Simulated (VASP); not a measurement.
Crystal: SiC.

```
Si C
1.0
     3.15570    0.00000    0.00000
    -1.57785    2.73292    0.00000
     0.00000    0.00000   15.46753
Si C
6 6
Direct
  0.66667 0.33333 0.45830
  0.33333 0.66667 0.95830
  0.66667 0.33333 0.79170
  0.33333 0.66667 0.29170
  0.00000 0.00000 0.62500
  0.00000 0.00000 0.12500
  0.66667 0.33333 0.33330
  0.33333 0.66667 0.83330
  0.66667 0.33333 0.66670
  0.33333 0.66667 0.16670
  0.00000 0.00000 0.50000
  0.00000 0.00000 0.00000
```

Base run:

```yaml
Program: VASP 6.6.1
Functional: PBEsol
Potentials_or_basis: VASP PAW PBE potentials, release 64 (Si, C)
Cutoff: 520 eV
k_mesh: 10 × 10 × 2
Occupations: fermi-dirac, width 0.05 eV
Spin: no spin polarisation
```

Its results: band gap on the k mesh 1.92 eV (least direct gap 3.00 eV); pressure -13.7 GPa; largest force 0.134 eV/Å.

Question: The run is repeated on the same cell with these changes: functional from PBEsol to revPBE; further incar settings from ALGO = Normal; EDIFF = 1e-06; NBANDS = 36 to ALGO = Normal; EDIFF = 1e-07; NBANDS = 36. What comes out?

Answer: Band gap on the k mesh 2.04 eV (least direct gap 3.12 eV); pressure -9.0 GPa; largest force 0.132 eV/Å.

Caveats: the cell stands under tension; the PAW data sets were made with another functional, which shifts forces and pressure a little.

A k mesh can miss the band edges.

Wall-clock times with 12 atoms in the input: PBEsol single point, 99 s; revPBE single point, 1.7 min. They ran on one MPI rank of Intel Xeon Platinum 8488C (Sapphire Rapids). Launch command: `mpirun -np 1 vasp_std > vasp.out`. Each time covers all that its run computed. The hosts were shared with other jobs, which can slow a run.
